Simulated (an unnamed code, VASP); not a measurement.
# Si: VASP beside the unnamed code

```xyz
15
Lattice="4.8880 0.0000 0.0000 -2.4440 4.2331 0.0000 0.0000 0.0000 8.3040" Properties=species:S:1:pos:R:3 pbc="T T T"
Si    0.0000    1.4110    1.0380
Si    0.0000    1.4110    5.1900
Si    1.2220    0.7055    7.2660
Si   -1.2220    3.5276    1.0380
Si    0.0000    2.8221    3.1140
Si   -1.2220    3.5276    5.1900
Si    0.0000    2.8221    7.2660
Si    2.4440    1.4110    1.0380
Si    3.6660    0.7055    3.1140
Si    2.4440    1.4110    5.1900
Si    3.6660    0.7055    7.2660
Si    1.2220    3.5276    1.0380
Si    2.4440    2.8221    3.1140
Si    1.2220    3.5276    5.1900
Si    2.4440    2.8221    7.2660
```

Alike in both runs: task single point; functional LDA; k mesh 3 × 3 × 2; occupations methfessel-paxton of order 1, width 0.05 eV; no spin polarisation.

|  | VASP | unnamed code |
| --- | --- | --- |
| version | VASP 6.6.1 | unnamed code |
| potentials or method | VASP PAW LDA potentials, release 64 (Si), cutoff 400 eV | plane waves, PAW |
| valence electrons in the cell | 60 | 60 |

|  | VASP | unnamed code | unnamed code less VASP |
| --- | --- | --- | --- |
| gap on the k mesh at the Fermi level (eV) | none | none | - |
| rms of the force components (eV/Å) | 0.232 | 0.229 | -0.0026 |

LDA's correlation is that of Perdew and Zunger in VASP and of Perdew and Wang (1992) in the unnamed code. Atom by atom the forces differ by 0.004 eV/Å (rms over components). A gap of «none» marks a metal or a gap that the smearing closes.

The k mesh is coarse, so the values compare programs but aren't converged.
